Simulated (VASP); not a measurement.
Input of a VASP 6.6.1 run:

INCAR

```
SYSTEM = AlN
PREC     = Accurate       ! precision mode
ENCUT    = 520            ! plane-wave cutoff, eV
EDIFF    = 1E-6           ! SCF threshold, eV
ISMEAR   = 0              ! smearing method
SIGMA    = 0.02           ! smearing width, eV
LREAL    = .FALSE.        ! projectors in reciprocal space
LASPH    = .TRUE.         ! aspherical terms in the spheres
NELM     = 120            ! most SCF steps
ALGO     = Normal         ! electronic algorithm
ISIF     = 2              ! what is computed and relaxed
LWAVE    = .FALSE.        ! write WAVECAR
LCHARG   = .FALSE.        ! write CHGCAR
LDIPOL   = .TRUE.       
IDIPOL   = 3            
DIPOL    = 0.5 0.5 0.500
GGA      = CA             ! functional
NBANDS   = 11             ! bands
GGA_COMPAT= .FALSE.      
NELMDL   = -8
```

File KPOINTS:

```
regular mesh
0
G
  9 9 1
  0 0 0
```

Contents of POSCAR:

```
AlN
1.0
    3.0960000000      0.0000000000      0.0000000000
   -1.5480000000      2.6812146501      0.0000000000
    0.0000000000      0.0000000000     28.0000000000
Al N
1 1
Direct
    0.3333333333      0.6666666667      0.5000000000
    0.6666666667      0.3333333333      0.5000000000
```

Potentials or basis: VASP PAW LDA potentials, release 64 (Al, N).

The run is started by

```console
$ cat potpaw_LDA.64/Al/POTCAR potpaw_LDA.64/N/POTCAR > POTCAR
$ mpirun -np 1 vasp_std > vasp.out
```

Problem. Predict the band gap on the k mesh.

Solution. 3.00 eV (least direct gap 3.69 eV).

The LDA single point behind this (2 atoms in its input) took 44 s of wall time on one MPI rank of Intel Xeon 8481C. The host was shared with other jobs.
